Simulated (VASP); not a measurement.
# WS2 (P6_3/mmc) in VASP: a series of runs, part 2 of 2

VASP 6.6.1. The steps go on from the part before.

## 3. Relaxation of cell and atoms, PBE+D3(BJ)

This run uses another cell than the first one, of 18.24 Å³/atom.

INCAR reads:

```
PREC     = Accurate       # precision mode
ENCUT    = 600            # plane-wave cutoff, eV
EDIFF    = 1E-6           # SCF threshold, eV
ISMEAR   = 0              # smearing method
SIGMA    = 0.01           # smearing width, eV
LREAL    = False          # projectors in reciprocal space
LASPH    = True           # aspherical terms in the spheres
NELM     = 100            # most SCF steps
ALGO     = Normal         # electronic algorithm
ISIF     = 3              # what is computed and relaxed
LWAVE    = False          # write WAVECAR
LCHARG   = False          # write CHGCAR
GGA      = PE             # functional
IVDW     = 12             # dispersion correction
IBRION   = 2              # ionic algorithm
NSW      = 80             # ionic steps
EDIFFG   = -0.001         # ionic threshold
```

KPOINTS reads:

```
Automatic mesh
0
Gamma
  12 12 3
```

POSCAR reads:

```
WS2
1.0
    3.1800000000      0.0000000000      0.0000000000
   -1.5900000000      2.7539607840      0.0000000000
    0.0000000000      0.0000000000     12.5000000000
W S
2 4
Direct
    0.3333333333      0.6666666667      0.2500000000
    0.6666666667      0.3333333333      0.7500000000
    0.3333333333      0.6666666667      0.6250000000
    0.6666666667      0.3333333333      0.1250000000
    0.3333333333      0.6666666667      0.8750000000
    0.6666666667      0.3333333333      0.3750000000
```

Potentials or basis: VASP PAW PBE potentials, release 64 (W_sv, S).

On the command line:

```console
$ cat potpaw_PBE.64/W_sv/POTCAR potpaw_PBE.64/S/POTCAR > POTCAR
$ mpirun -np 1 vasp_std > vasp.out
```

OUTCAR:

```text
PREC = Accurate
   ENCUT = 600
   EDIFF = 1E-6
   ISMEAR = 0
   LREAL = False
   LASPH = True
   NELM = 100
   ISIF = 3
   GGA = PE
   IVDW = 12
   IBRION = 2
   NSW = 80
   EDIFFG = -0.001
 IVDW          = 12

 ion  position               nearest neighbor table
   1  0.333  0.667  0.250-   4 2.41   6 2.41   4 2.41   6 2.41   4 2.41   6 2.41
   2  0.667  0.333  0.750-   3 2.41   5 2.41   3 2.41   5 2.41   3 2.41   5 2.41
   3  0.333  0.667  0.625-   2 2.41   2 2.41   2 2.41
   4  0.667  0.333  0.125-   1 2.41   1 2.41   1 2.41
   5  0.333  0.667  0.875-   2 2.41   2 2.41   2 2.41
   6  0.667  0.333  0.375-   1 2.41   1 2.41   1 2.41

  LATTYP: Found a hexagonal cell.
 ALAT       =     3.1800000000
 C/A-ratio  =     3.9308176101

  Lattice vectors:

 A1 = (   3.1800000000,   0.0000000000,   0.0000000000)
 A2 = (  -1.5900000000,   2.7539607840,   0.0000000000)
 A3 = (   0.0000000000,   0.0000000000,  12.5000000000)

Analysis of symmetry for initial positions (statically):
=====================================================================
 Subroutine PRICEL returns:
 Original cell was already a primitive cell.

 Routine SETGRP: Setting up the symmetry group for a
 hexagonal supercell.

 Subroutine GETGRP returns: Found 24 space group operations
 (whereof 12 operations were pure point group operations)
 out of a pool of 24 trial point group operations.

The static configuration has the point symmetry D_3d.
 The point group associated with its full space group is D_6h.

Analysis of symmetry for dynamics (positions and initial velocities):
=====================================================================
 Subroutine PRICEL returns:
 Original cell was already a primitive cell.

 Routine SETGRP: Setting up the symmetry group for a
 hexagonal supercell.

 Subroutine GETGRP returns: Found 24 space group operations
 (whereof 12 operations were pure point group operations)
 out of a pool of 24 trial point group operations.

The dynamic configuration has the point symmetry D_3d.
 The point group associated with its full space group is D_6h.

 Subroutine INISYM returns: Found 24 space group operations
 (whereof 12 operations are pure point group operations),
 and found     1 'primitive' translations

----------------------------------------------------------------------------------------

                                     Primitive cell

  volume of cell :     109.4699

  direct lattice vectors                    reciprocal lattice vectors
     3.180000000  0.000000000  0.000000000     0.314465409  0.181556688  0.000000000
    -1.590000000  2.753960784  0.000000000     0.000000000  0.363113377  0.000000000
     0.000000000  0.000000000 12.500000000     0.000000000  0.000000000  0.080000000

  length of vectors
     3.180000000  3.180000000 12.500000000     0.363113377  0.363113377  0.080000000

  position of ions in fractional coordinates (direct lattice)
     0.333333333  0.666666667  0.250000000
     0.666666667  0.333333333  0.750000000
     0.333333333  0.666666667  0.625000000
     0.666666667  0.333333333  0.125000000
     0.333333333  0.666666667  0.875000000
     0.666666667  0.333333333  0.375000000

  ion indices of the primitive-cell ions
   primitive index   ion index
                 1           1
                 2           2
                 3           3
                 4           4
                 5           5
[... 22 lines left out ...]

 Subroutine IBZKPT returns following result:
 ===========================================

 Found     38 irreducible k-points:

 Following reciprocal coordinates:
            Coordinates               Weight
  0.000000  0.000000  0.000000      1.000000
  0.083333 -0.000000  0.000000      6.000000
  0.166667 -0.000000  0.000000      6.000000
  0.250000 -0.000000  0.000000      6.000000
  0.333333 -0.000000  0.000000      6.000000
  0.416667 -0.000000  0.000000      6.000000
[... 16 lines left out ...]
  0.250000 -0.000000  0.333333     12.000000
  0.333333 -0.000000  0.333333     12.000000
 [... further k-points ...]
   k-points           NKPTS =     38   k-points in BZ     NKDIM =     38   number of bands    NBANDS=     31
   number of dos      NEDOS =    301   number of ions     NIONS =      6
   total plane-waves  NPLWV =  78400
   dimension x,y,z NGX =    28 NGY =   28 NGZ =  100
   dimension x,y,z NGXF=    56 NGYF=   56 NGZF=  200
   ions per type =               2   4
   NGX,Y,Z   is equivalent  to a cutoff of  14.64, 14.64, 13.30 a.u.
   NGXF,Y,Z  is equivalent  to a cutoff of  29.28, 29.28, 26.60 a.u.
 SYSTEM =  unknown system
   PREC   = accura    normal or accurate (medium, high low for compatibility)
   ISTART =      0    job   : 0-new  1-cont  2-samecut
   ICHARG =      2    charge: 1-file 2-atom 10-const
   ISPIN  =      1    spin polarized calculation?
   LNONCOLLINEAR =      F non collinear calculations
   LSORBIT =      F    spin-orbit coupling
   LASPH  =      T    aspherical Exc in radial PAW
   ENCUT  =  600.0 eV  44.10 Ry    6.64 a.u.   6.35  6.35 24.97*2*pi/ulx,y,z
   NELM   =    100;   NELMIN=  2; NELMDL= -5     # of ELM steps
   EDIFF  = 0.1E-05   stopping-criterion for ELM
   LREAL  =      F    real-space projection
   EDIFFG = -.1E-02   stopping-criterion for IOM
   NSW    =     80    number of steps for IOM
   IBRION =      2    ionic relax: 0-MD 1-quasi-New 2-CG
   NFREE  =      1    steps in history (QN), initial steepest desc. (CG)
   ISIF   =      3    stress and relaxation
   ISYM   =      2    0-nonsym 1-usesym 2-fastsym
   POTIM  = 0.5000    time-step for ionic-motion
   TEBEG  =    0.0;   TEEND  =   0.0 temperature during run
   PSTRESS=    0.0 pullay stress
   NELECT =      52.0000    total number of electrons
   NUPDOWN=      -1.0000    fix difference up-down
   EMIN   =  10.00;   EMAX   =-10.00  energy-range for DOS
   EFERMI =   0.00;   METHOD = LEGACY
   ISMEAR =     0;   SIGMA  =   0.01  broadening in eV -4-tet -1-fermi 0-gaus
   EFERMI_NEDOS =   21; number of points for ismear=-14 and -15
   IALGO  =     38    algorithm
   IMIX   =      4    mixing-type and parameters
     AMIX     =   0.40;   BMIX     =  1.00
     AMIX_MAG =   1.60;   BMIX_MAG =  1.00
  volume/ion in A,a.u.               =      18.24       123.12
  Fermi-wavevector in a.u.,A,eV,Ry     =   1.277353  2.413847 22.199688  1.631631
  Thomas-Fermi vector in A             =   2.409958
   LORBIT       =      0    0 simple, 1 ext, 2 COOP (PROOUT), +10 PAW based schemes
   GGA     = PE    functional components
   LHFCALC =     F    Hartree Fock is set to
   AEXX    =    0.0000 exact exchange contribution
   IVDW    =    12    specifies the selected vdW correction
   LEPSILON=     F    determine dielectric tensor
   LRPA    =     F    only Hartree local field effects (RPA)
 conjugate gradient relaxation of ions
 non-spin polarized calculation
 Gauss-broadening in eV      SIGMA  =   0.01
  energy-cutoff  :      600.00
  volume of cell :      109.47
 maximum number of plane-waves:      3677
 NGX is ok and might be reduce to    28
   NGX = 13   NGY = 13   NGZ = 49

--------------------------------------- Ionic step        1  -------------------------------------------

 number of electron      51.9999998 magnetization

 Free energy of the ion-electron system (eV)
  ---------------------------------------------------
  ext. energy  EPLUGINS =         0.00000000
  ---------------------------------------------------
  free energy    TOTEN  =       -47.28280794 eV

  energy without entropy =      -47.28280794  energy(sigma->0) =      -47.28280794

------------------------ aborting loop because EDIFF is reached ----------------------------------------

 Edisp (eV)   -2.48643

 E8    (eV) :    -1.0443
[... 117 lines left out ...]
  FREE ENERGIE OF THE ION-ELECTRON SYSTEM (eV)
  ---------------------------------------------------
  free  energy   TOTEN  =       -49.7811040350 eV

  energy  without entropy=      -49.7811040350  energy(sigma->0) =      -49.78110404

[... ionic steps 4 to 11 ...]

--------------------------------------- Ionic step       12  -------------------------------------------

 number of electron      51.9999999 magnetization

------------------------ aborting loop because EDIFF is reached ----------------------------------------
[... 83 lines left out ...]
--------------------------------------- Ionic step       14  -------------------------------------------

 number of electron      51.9999999 magnetization

 Free energy of the ion-electron system (eV)
  ---------------------------------------------------
  ext. energy  EPLUGINS =         0.00000000
  ---------------------------------------------------
  free energy    TOTEN  =       -47.19158806 eV

  energy without entropy =      -47.19158806  energy(sigma->0) =      -47.19158806

 E-fermi :   7.9233     XC(G=0): -11.0780

 val. band max:        7.7299817591   @ k =   0.0000   0.0000   0.0000
 cond. band min:       8.6367097233   @ k =   0.1667   0.1667   0.0000
 fundamental gap:      0.9067279642
 Fermi energy:         7.9233179488

 k-point     1 :       0.0000    0.0000    0.0000
  band No.  band energies     occupation
      1     -66.9197      2.00000
      2     -66.9197      2.00000
      3     -31.1771      2.00000
      4     -31.1770      2.00000
      5     -30.9991      2.00000
      6     -30.9991      2.00000
[... 805 lines left out ...]
     30       9.8843      0.00000
     31      10.7625      0.00000

 [... further k-points ...]

------------------------ aborting loop because EDIFF is reached ----------------------------------------

 Edisp (eV)   -2.61062

 E8    (eV) :    -1.0971
[... 29 lines left out ...]
  FREE ENERGIE OF THE ION-ELECTRON SYSTEM (eV)
  ---------------------------------------------------
  free  energy   TOTEN  =       -49.8022118632 eV

  energy  without entropy=      -49.8022118632  energy(sigma->0) =      -49.80221186

 reached required accuracy - stopping structural energy minimisation
```

It took 34 min on 1 thread of Intel Xeon 8259CL, shared host; peak memory 0.37 GiB.

Results:

```
Free energy                           : -49.8022 eV
Relaxed volume                        : 17.43 Å³/atom
Relaxed cell                          : a = 3.154 Å, b = 3.154 Å, c = 12.141 Å, α = 90.00°, β = 90.00°, γ = 120.00°
Space group after relaxing (to 0.1 Å) : P6_3/mmc (No. 194)
Energy gained by relaxing             : 5.5 meV/atom
Ionic steps                           : 14
Pressure after relaxing               : 0.0 GPa
Band gap on the k mesh                : 0.91 eV (least direct gap 1.83 eV)
Dispersion energy per atom            : -0.435 eV
```

The path:
| step | energy change (eV) | largest force (eV/Å) | pressure (GPa) | volume (Å³) |
| --- | --- | --- | --- | --- |
| 1 | 0.0000 | 0.1376 | -1.52 | 109.47 |
| 2 | -0.0075 | 0.3287 | 1.82 | 106.74 |
| 3 | -0.0119 | 0.2556 | 0.51 | 107.76 |
| 4 | -0.0146 | 0.0716 | -0.68 | 107.53 |
| 5 | -0.0164 | 0.0531 | -0.22 | 107.62 |
| 6 | -0.0201 | 0.0478 | -0.21 | 107.24 |
| 7 | -0.0288 | 0.0341 | -0.15 | 106.08 |
| 8 | -0.0309 | 0.0028 | 0.17 | 103.77 |
| 9 | -0.0329 | 0.0242 | 0.02 | 104.82 |
| 10 | -0.0329 | 0.0218 | 0.03 | 104.68 |
| 11 | -0.0325 | 0.0731 | -0.38 | 104.65 |
| 12 | -0.0330 | 0.0017 | -0.07 | 104.67 |
| 13 | -0.0329 | 0.0058 | 0.17 | 104.47 |
| 14 | -0.0330 | 0.0009 | 0.01 | 104.60 |

Final structure:
```
CELL_PARAMETERS angstrom
3.15415 0.00000 0.00000
-1.57708 2.73158 0.00000
0.00000 0.00000 12.14097
ATOMIC_POSITIONS crystal
W 0.33333 0.66667 0.25000
W 0.66667 0.33333 0.75000
S 0.33333 0.66667 0.62030
S 0.66667 0.33333 0.12030
S 0.33333 0.66667 0.87970
S 0.66667 0.33333 0.37970
```

Caveat: spin-orbit coupling is left out, which moves the levels of the heavy elements; an odd mesh through Γ misses points on the zone boundary, where band edges can lie. PBE gaps usually lie below the measured ones, often by a third to a half.
